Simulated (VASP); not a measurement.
# Cr5Ru (F-43m) in VASP: notebook

The runs below take Cr5Ru through single point, with PBE.

Program: VASP 6.6.1. These are calculated values, not measurements. Logs are shortened: lines on timing, memory, paths and dates and some standing lists are left out, and cuts for length are marked.

### Step 1. The cell of the first run

Symmetry: F-43m, No. 216, cubic system. The conventional cell has a = 6.645 Å, b = 6.645 Å, c = 6.645 Å, α = 90.00°, β = 90.00°, γ = 90.00°. Cr (site symmetry 3m) has 9 Cr at 2.33 to 2.75 Å and 3 Ru at 2.76 Å within 3.1 Å. Within 3.6 Å of Cr (site symmetry -43m) lie 12 Cr at 2.75 Å and 4 Ru at 2.88 Å. Within 3.6 Å of Ru (site symmetry -43m) lie 16 Cr at 2.76 to 2.88 Å.

### Step 2. Single point, PBE

Contents of INCAR:

```
SYSTEM = Cr5Ru
  PREC = Accurate
  ENCUT = 520
  EDIFF = 1E-6
  ISMEAR = -1
  SIGMA = 0.1
  LREAL = .FALSE.
  LASPH = .TRUE.
  NELM = 60
  ALGO = Normal
  ISIF = 2
  LWAVE = .FALSE.
  LCHARG = .FALSE.
  GGA = PE
  NBANDS = 46
```

Contents of KPOINTS:

```
Automatic mesh
0
G
  5 5 5
  0 0 0
```

Contents of POSCAR:

```
Cr5Ru
1.0
    0.0000000000      3.3225077425      3.3225077425
    3.3225077425      0.0000000000      3.3225077425
    3.3225077425      3.3225077425      0.0000000000
Cr Ru
5 1
Direct
    0.6238405009      0.6238405009      0.6238405009
    0.1284784973      0.6238405009      0.6238405009
    0.6238405009      0.6238405009      0.1284784973
    0.6238405009      0.1284784973      0.6238405009
    0.2500000000      0.2500000000      0.2500000000
    0.0000000000      0.0000000000      0.0000000000
```

Potentials or basis: VASP PAW PBE potentials, release 64 (Cr_pv, Ru_pv).

Run with:

```
$ cat potpaw_PBE.64/Cr_pv/POTCAR potpaw_PBE.64/Ru_pv/POTCAR > POTCAR
$ mpirun -np 1 vasp_std > vasp.out
```

OUTCAR:

```text
SYSTEM = Cr5Ru
   PREC = Accurate
   ENCUT = 520
   EDIFF = 1E-6
   ISMEAR = -1
   LREAL = .FALSE.
   LASPH = .TRUE.
   NELM = 60
   ISIF = 2
   GGA = PE

 ion  position               nearest neighbor table
   1  0.624  0.624  0.624-   2 2.33   3 2.33   4 2.33   2 2.37   4 2.37   3 2.37   5 2.75   5 2.75
                             5 2.75   6 2.76   6 2.76   6 2.76
   2  0.128  0.624  0.624-   1 2.33   3 2.33   4 2.33   4 2.37   3 2.37   1 2.37   5 2.75   5 2.75
                             5 2.75   6 2.76   6 2.76   6 2.76
   3  0.624  0.624  0.128-   1 2.33   2 2.33   4 2.33   4 2.37   2 2.37   1 2.37   5 2.75   5 2.75
                             5 2.75   6 2.76   6 2.76   6 2.76
   4  0.624  0.128  0.624-   1 2.33   2 2.33   3 2.33   2 2.37   3 2.37   1 2.37   5 2.75   5 2.75
                             5 2.75   6 2.76   6 2.76   6 2.76
   5  0.250  0.250  0.250-   2 2.75   4 2.75   2 2.75   3 2.75   3 2.75   4 2.75   1 2.75   1 2.75
                             1 2.75   2 2.75   3 2.75   4 2.75   6 2.88   6 2.88   6 2.88   6 2.88
   6  0.000  0.000  0.000-   2 2.76   4 2.76   3 2.76   1 2.76   1 2.76   1 2.76   4 2.76   3 2.76
                             3 2.76   2 2.76   2 2.76   4 2.76   5 2.88   5 2.88   5 2.88   5 2.88

  LATTYP: Found a face centered cubic cell.
 ALAT       =     6.6450154850

  Lattice vectors:

 A1 = (   0.0000000000,   3.3225077425,   3.3225077425)
 A2 = (   3.3225077425,   0.0000000000,   3.3225077425)
 A3 = (   3.3225077425,   3.3225077425,   0.0000000000)

Analysis of symmetry for initial positions (statically):
=====================================================================
 Subroutine PRICEL returns:
 Original cell was already a primitive cell.

 Routine SETGRP: Setting up the symmetry group for a
 face centered cubic supercell.

 Subroutine GETGRP returns: Found 24 space group operations
 (whereof 24 operations were pure point group operations)
 out of a pool of 48 trial point group operations.

The static configuration has the point symmetry T_d .

Analysis of symmetry for dynamics (positions and initial velocities):
=====================================================================
 Subroutine PRICEL returns:
 Original cell was already a primitive cell.

 Routine SETGRP: Setting up the symmetry group for a
 face centered cubic supercell.

 Subroutine GETGRP returns: Found 24 space group operations
 (whereof 24 operations were pure point group operations)
 out of a pool of 48 trial point group operations.

The dynamic configuration has the point symmetry T_d .

 Subroutine INISYM returns: Found 24 space group operations
 (whereof 24 operations are pure point group operations),
 and found     1 'primitive' translations

----------------------------------------------------------------------------------------

                                     Primitive cell

  volume of cell :      73.3547

  direct lattice vectors                    reciprocal lattice vectors
     0.000000000  3.322507743  3.322507743    -0.150488739  0.150488739  0.150488739
     3.322507743  0.000000000  3.322507743     0.150488739 -0.150488739  0.150488739
     3.322507743  3.322507743  0.000000000     0.150488739  0.150488739 -0.150488739

  length of vectors
     4.698735511  4.698735511  4.698735511     0.260654142  0.260654142  0.260654142

  position of ions in fractional coordinates (direct lattice)
     0.623840501  0.623840501  0.623840501
     0.128478497  0.623840501  0.623840501
     0.623840501  0.623840501  0.128478497
     0.623840501  0.128478497  0.623840501
     0.250000000  0.250000000  0.250000000
     0.000000000  0.000000000  0.000000000

  ion indices of the primitive-cell ions
   primitive index   ion index
                 1           1
                 2           2
                 3           3
                 4           4
                 5           5
                 6           6

----------------------------------------------------------------------------------------

 KPOINTS: Automatic mesh

Automatic generation of k-mesh.
 Grid dimensions read from file:
 generate k-points for:    5    5    5

 Generating k-lattice:

  Cartesian coordinates                     Fractional coordinates (reciprocal lattice)
    -0.030097748  0.030097748  0.030097748     0.200000000  0.000000000  0.000000000
     0.030097748 -0.030097748  0.030097748     0.000000000  0.200000000  0.000000000
     0.030097748  0.030097748 -0.030097748     0.000000000  0.000000000  0.200000000

  Length of vectors
     0.052130828  0.052130828  0.052130828

  Shift w.r.t. Gamma in fractional coordinates (k-lattice)
     0.000000000  0.000000000  0.000000000

 Subroutine IBZKPT returns following result:
 ===========================================

 Found     10 irreducible k-points:

 Following reciprocal coordinates:
            Coordinates               Weight
  0.000000  0.000000  0.000000      1.000000
  0.200000  0.000000  0.000000      8.000000
  0.400000  0.000000  0.000000      8.000000
  0.200000  0.200000  0.000000      6.000000
  0.400000  0.200000  0.000000     24.000000
 -0.400000  0.200000  0.000000     24.000000
 -0.200000  0.200000  0.000000     12.000000
  0.400000  0.400000  0.000000      6.000000
 -0.400000  0.400000  0.000000     12.000000
 -0.400000  0.400000  0.200000     24.000000
   k-points           NKPTS =     10   k-points in BZ     NKDIM =     10   number of bands    NBANDS=     46
   number of dos      NEDOS =    301   number of ions     NIONS =      6
   total plane-waves  NPLWV =  46656
   dimension x,y,z NGX =    36 NGY =   36 NGZ =   36
   dimension x,y,z NGXF=    72 NGYF=   72 NGZF=   72
   ions per type =               5   1
   NGX,Y,Z   is equivalent  to a cutoff of  12.74, 12.74, 12.74 a.u.
   NGXF,Y,Z  is equivalent  to a cutoff of  25.47, 25.47, 25.47 a.u.
 SYSTEM =  Cr5Ru
   PREC   = accura    normal or accurate (medium, high low for compatibility)
   ISTART =      0    job   : 0-new  1-cont  2-samecut
   ICHARG =      2    charge: 1-file 2-atom 10-const
   ISPIN  =      1    spin polarized calculation?
   LNONCOLLINEAR =      F non collinear calculations
   LSORBIT =      F    spin-orbit coupling
   LASPH  =      T    aspherical Exc in radial PAW
   ENCUT  =  520.0 eV  38.22 Ry    6.18 a.u.   8.74  8.74  8.74*2*pi/ulx,y,z
   NELM   =     60;   NELMIN=  2; NELMDL= -5     # of ELM steps
   EDIFF  = 0.1E-05   stopping-criterion for ELM
   LREAL  =      F    real-space projection
[... 7 lines left out ...]
   TEBEG  =    0.0;   TEEND  =   0.0 temperature during run
   PSTRESS=    0.0 pullay stress
   NELECT =      74.0000    total number of electrons
   NUPDOWN=      -1.0000    fix difference up-down
   EMIN   =  10.00;   EMAX   =-10.00  energy-range for DOS
   EFERMI =   0.00;   METHOD = LEGACY
   ISMEAR =    -1;   SIGMA  =   0.10  broadening in eV -4-tet -1-fermi 0-gaus
   EFERMI_NEDOS =   21; number of points for ismear=-14 and -15
   IALGO  =     38    algorithm
   IMIX   =      4    mixing-type and parameters
     AMIX     =   0.40;   BMIX     =  1.00
     AMIX_MAG =   1.60;   BMIX_MAG =  1.00
  volume/ion in A,a.u.               =      12.23        82.50
  Fermi-wavevector in a.u.,A,eV,Ry     =   1.641885  3.102713 36.678400  2.695786
  Thomas-Fermi vector in A             =   2.732280
   LORBIT       =      0    0 simple, 1 ext, 2 COOP (PROOUT), +10 PAW based schemes
   GGA     = PE    functional components
   LHFCALC =     F    Hartree Fock is set to
   AEXX    =    0.0000 exact exchange contribution
   IVDW    =     0    specifies the selected vdW correction
   LEPSILON=     F    determine dielectric tensor
   LRPA    =     F    only Hartree local field effects (RPA)
 non-spin polarized calculation
  energy-cutoff  :      520.00
  volume of cell :       73.35
 maximum number of plane-waves:      1996
   NGX = 17   NGY = 17   NGZ = 17

 number of electron      73.9999958 magnetization

 Free energy of the ion-electron system (eV)
  ---------------------------------------------------
  ext. energy  EPLUGINS =         0.00000000
  ---------------------------------------------------
  free energy    TOTEN  =       -55.92109735 eV

  energy without entropy =      -55.62837932  energy(sigma->0) =      -55.77473833

 E-fermi :  10.6963     XC(G=0): -13.5645

 val. band max:       10.6742594820   @ k =  -0.4000   0.2000   0.0000
 cond. band min:      10.7080095126   @ k =   0.2000   0.0000   0.0000
 fundamental gap:      0.0337500305
 Fermi energy:        10.6962649457

 k-point     1 :       0.0000    0.0000    0.0000
  band No.  band energies     occupation
      1     -33.2120      2.00000
      2     -32.6302      2.00000
      3     -32.6302      2.00000
      4     -32.6302      2.00000
      5     -32.3834      2.00000
      6     -32.3834      2.00000
[... 38 lines left out ...]
     45      12.9594      0.00000
     46      12.9594      0.00000

 k-point     2 :       0.2000    0.0000    0.0000
  band No.  band energies     occupation
      1     -33.1275      2.00000
      2     -32.5950      2.00000
      3     -32.5940      2.00000
      4     -32.5940      2.00000
      5     -32.3851      2.00000
      6     -32.3851      2.00000
[... 38 lines left out ...]
     45      12.7344      0.00000
     46      12.7344      0.00000

 k-point     3 :       0.4000    0.0000    0.0000
  band No.  band energies     occupation
      1     -32.9814      2.00000
      2     -32.5586      2.00000
      3     -32.5586      2.00000
      4     -32.4335      2.00000
      5     -32.3046      2.00000
      6     -32.3046      2.00000
[... 332 lines left out ...]
     45      12.1736      0.00000
     46      12.4735      0.00000

 k-point    10 :      -0.4000    0.4000    0.2000
  band No.  band energies     occupation
      1     -32.7855      2.00000
      2     -32.5650      2.00000
      3     -32.4746      2.00000
      4     -32.4063      2.00000
      5     -32.3848      2.00000
      6     -32.3079      2.00000
[... 38 lines left out ...]
     45      12.2908      0.00000
     46      12.4832      0.00000

------------------------ aborting loop because EDIFF is reached ----------------------------------------

  FORCE on cell =-STRESS in cart. coord.  units (eV):
  Direction    XX          YY          ZZ          XY          YZ          ZX
  --------------------------------------------------------------------------------------
  -------------------------------------------------------------------------------------
  Total       -0.1077088     -0.1077088     -0.1077088     -0.0000000     -0.0000000      0.0000000
  in kB       -2.3525232     -2.3525232     -2.3525232     -0.0000000     -0.0000000      0.0000000
  external PRESSURE =      -2.3525232 kB  Pullay stress =       0.0000000 kB

 VOLUME and BASIS-vectors are now :
 -----------------------------------------------------------------------------
  energy-cutoff  :      520.00
  volume of cell :       73.35
      direct lattice vectors                 reciprocal lattice vectors
     0.000000000  3.322507743  3.322507743    -0.150488739  0.150488739  0.150488739
     3.322507743  0.000000000  3.322507743     0.150488739 -0.150488739  0.150488739
     3.322507743  3.322507743  0.000000000     0.150488739  0.150488739 -0.150488739

 POSITION                                       TOTAL-FORCE (eV/Angst)
 -----------------------------------------------------------------------------------
      4.14543      4.14543      4.14543         0.010962      0.010962      0.010962
      4.14543      2.49959      2.49959         0.010962     -0.010962     -0.010962
      2.49959      2.49959      4.14543        -0.010962     -0.010962      0.010962
      2.49959      4.14543      2.49959        -0.010962      0.010962     -0.010962
      1.66125      1.66125      1.66125         0.000000     -0.000000     -0.000000
      0.00000      0.00000      0.00000         0.000000      0.000000      0.000000
 -----------------------------------------------------------------------------------
    total drift:                               -0.000000     -0.000000     -0.000000

  FREE ENERGIE OF THE ION-ELECTRON SYSTEM (eV)
  ---------------------------------------------------
  free  energy   TOTEN  =       -55.9210973514 eV

  energy  without entropy=      -55.6283793164  energy(sigma->0) =      -55.77473833
```

Run time: 51 s. Hardware: 1 thread of Intel Xeon Platinum 8259CL at 2.50GHz (Skylake/Cascade Lake), shared host; peak memory 0.21 GiB.

What came out:

* Free energy: -55.9211 eV
* Pressure: -0.2 GPa
* Largest force: 0.019 eV/Å
* Band gap on the k mesh: zero (bands 37 and 38 overlap by 0.14 eV)

Forces in eV/Å, atoms in the order of the input:
```
Cr   0.011  0.011  0.011
Cr   0.011 -0.011 -0.011
Cr  -0.011 -0.011  0.011
Cr  -0.011  0.011 -0.011
Cr   0.000  0.000  0.000
Ru   0.000  0.000  0.000
```

Caveat: the run has no spin polarisation. Spin polarisation is off, so any magnetic state and its effect on volume and gap are missing.

### Step 3. Single point, PBE

Contents of INCAR:

```
SYSTEM = Cr5Ru
PREC = Accurate
ENCUT = 520
EDIFF = 1E-6
ISMEAR = -1
SIGMA = 0.1
LREAL = .False.
LASPH = .True.
NELM = 60
ALGO = Normal
ISIF = 2
LWAVE = .False.
LCHARG = .False.
GGA = PE
NBANDS = 46
```

Contents of KPOINTS:

```
regular mesh
0
Gamma
  5 5 5
  0 0 0
```

Contents of POSCAR:

```
Cr5Ru
1.0
    0.0000000000      3.3225078041      3.3225078041
    3.3225078041      0.0000000000      3.3225078041
    3.3225078041      3.3225078041      0.0000000000
Cr Ru
5 1
Direct
    0.6238404614      0.6238404614      0.6238404614
    0.1284786158      0.6238404614      0.6238404614
    0.6238404614      0.6238404614      0.1284786158
    0.6238404614      0.1284786158      0.6238404614
    0.2500000000      0.2500000000      0.2500000000
    0.0000000000      0.0000000000      0.0000000000
```

Potentials or basis: VASP PAW PBE potentials, release 64 (Cr_pv, Ru_pv).

Run with:

```
$ cat potpaw_PBE.64/Cr_pv/POTCAR potpaw_PBE.64/Ru_pv/POTCAR > POTCAR
$ mpirun -np 1 vasp_std > vasp.out
```

OUTCAR:

```text
SYSTEM = Cr5Ru
   PREC = Accurate
   ENCUT = 520
   EDIFF = 1E-6
   ISMEAR = -1
   LREAL = .False.
   LASPH = .True.
   NELM = 60
   ISIF = 2
   GGA = PE

 ion  position               nearest neighbor table
   1  0.624  0.624  0.624-   2 2.33   3 2.33   4 2.33   2 2.37   4 2.37   3 2.37   5 2.75   5 2.75
                             5 2.75   6 2.76   6 2.76   6 2.76
   2  0.128  0.624  0.624-   1 2.33   3 2.33   4 2.33   4 2.37   3 2.37   1 2.37   5 2.75   5 2.75
                             5 2.75   6 2.76   6 2.76   6 2.76
   3  0.624  0.624  0.128-   1 2.33   2 2.33   4 2.33   4 2.37   2 2.37   1 2.37   5 2.75   5 2.75
                             5 2.75   6 2.76   6 2.76   6 2.76
   4  0.624  0.128  0.624-   1 2.33   2 2.33   3 2.33   2 2.37   3 2.37   1 2.37   5 2.75   5 2.75
                             5 2.75   6 2.76   6 2.76   6 2.76
   5  0.250  0.250  0.250-   2 2.75   3 2.75   4 2.75   1 2.75   2 2.75   4 2.75   1 2.75   2 2.75
                             3 2.75   1 2.75   3 2.75   4 2.75   6 2.88   6 2.88   6 2.88   6 2.88
   6  0.000  0.000  0.000-   1 2.76   3 2.76   4 2.76   1 2.76   2 2.76   3 2.76   2 2.76   4 2.76
                             2 2.76   3 2.76   4 2.76   1 2.76   5 2.88   5 2.88   5 2.88   5 2.88

  LATTYP: Found a face centered cubic cell.
 ALAT       =     6.6450156082
[... 179 lines left out ...]

 k-point     1 :       0.0000    0.0000    0.0000
  band No.  band energies     occupation
      1     -33.2120      2.00000
      2     -32.6302      2.00000
      3     -32.6302      2.00000
      4     -32.6302      2.00000
      5     -32.3834      2.00000
      6     -32.3834      2.00000
[... 479 lines left out ...]
     45      12.2908      0.00000
     46      12.4832      0.00000

------------------------ aborting loop because EDIFF is reached ----------------------------------------

  FORCE on cell =-STRESS in cart. coord.  units (eV):
  Direction    XX          YY          ZZ          XY          YZ          ZX
  --------------------------------------------------------------------------------------
  -------------------------------------------------------------------------------------
  Total       -0.1077147     -0.1077147     -0.1077147      0.0000000      0.0000000     -0.0000000
  in kB       -2.3526502     -2.3526502     -2.3526502      0.0000000      0.0000000     -0.0000000
  external PRESSURE =      -2.3526502 kB  Pullay stress =       0.0000000 kB

 VOLUME and BASIS-vectors are now :
 -----------------------------------------------------------------------------
  energy-cutoff  :      520.00
  volume of cell :       73.35
      direct lattice vectors                 reciprocal lattice vectors
     0.000000000  3.322507804  3.322507804    -0.150488736  0.150488736  0.150488736
     3.322507804  0.000000000  3.322507804     0.150488736 -0.150488736  0.150488736
     3.322507804  3.322507804  0.000000000     0.150488736  0.150488736 -0.150488736

 POSITION                                       TOTAL-FORCE (eV/Angst)
 -----------------------------------------------------------------------------------
      4.14543      4.14543      4.14543         0.010972      0.010972      0.010972
      4.14543      2.49959      2.49959         0.010972     -0.010972     -0.010972
      2.49959      2.49959      4.14543        -0.010972     -0.010972      0.010972
      2.49959      4.14543      2.49959        -0.010972      0.010972     -0.010972
      1.66125      1.66125      1.66125         0.000000      0.000000      0.000000
      0.00000      0.00000      0.00000         0.000000      0.000000      0.000000
 -----------------------------------------------------------------------------------
    total drift:                               -0.000000     -0.000000     -0.000000

  FREE ENERGIE OF THE ION-ELECTRON SYSTEM (eV)
  ---------------------------------------------------
  free  energy   TOTEN  =       -55.9210973097 eV

  energy  without entropy=      -55.6283794771  energy(sigma->0) =      -55.77473839
```

OSZICAR:

```text
N       E                     dE             d eps       ncg     rms          rms(c)
[... 11 lines left out ...]
DAV:  12    -0.559239443749E+02    0.30963E-01   -0.16865E-01  1252   0.374E+00    0.804E-01
DAV:  13    -0.559229034775E+02    0.10409E-02   -0.84149E-03  1068   0.611E-01    0.542E-01
DAV:  14    -0.559218570408E+02    0.10464E-02   -0.24237E-03  1160   0.327E-01    0.343E-01
DAV:  15    -0.559211362128E+02    0.72083E-03   -0.35547E-03  1236   0.408E-01    0.791E-02
DAV:  16    -0.559211242821E+02    0.11931E-04   -0.28109E-04  1222   0.143E-01    0.678E-02
DAV:  17    -0.559210979289E+02    0.26353E-04   -0.18457E-04  1218   0.101E-01    0.179E-02
DAV:  18    -0.559210979755E+02   -0.46648E-07   -0.17728E-05  1206   0.359E-02    0.904E-03
DAV:  19    -0.559210973097E+02    0.66580E-06   -0.11211E-06   588   0.949E-03
   1 F= -.55921097E+02 E0= -.55774738E+02  d E =-.292718E+00
```

It took 50 s on 1 thread of Intel Xeon Platinum 8259CL at 2.50GHz (Skylake/Cascade Lake), shared host; peak memory 0.21 GiB.

Results:

```
Free energy            : -55.9211 eV
Pressure               : -0.2 GPa
Largest force          : 0.019 eV/Å
Band gap on the k mesh : zero (bands 37 and 38 overlap by 0.14 eV)
```

Forces on the atoms (eV/Å):
```
Cr   0.011  0.011  0.011
Cr   0.011 -0.011 -0.011
Cr  -0.011 -0.011  0.011
Cr  -0.011  0.011 -0.011
Cr   0.000  0.000  0.000
Ru   0.000  0.000  0.000
```

Caveat: the run has no spin polarisation. Spin polarisation is off, so any magnetic state and its effect on volume and gap are missing.
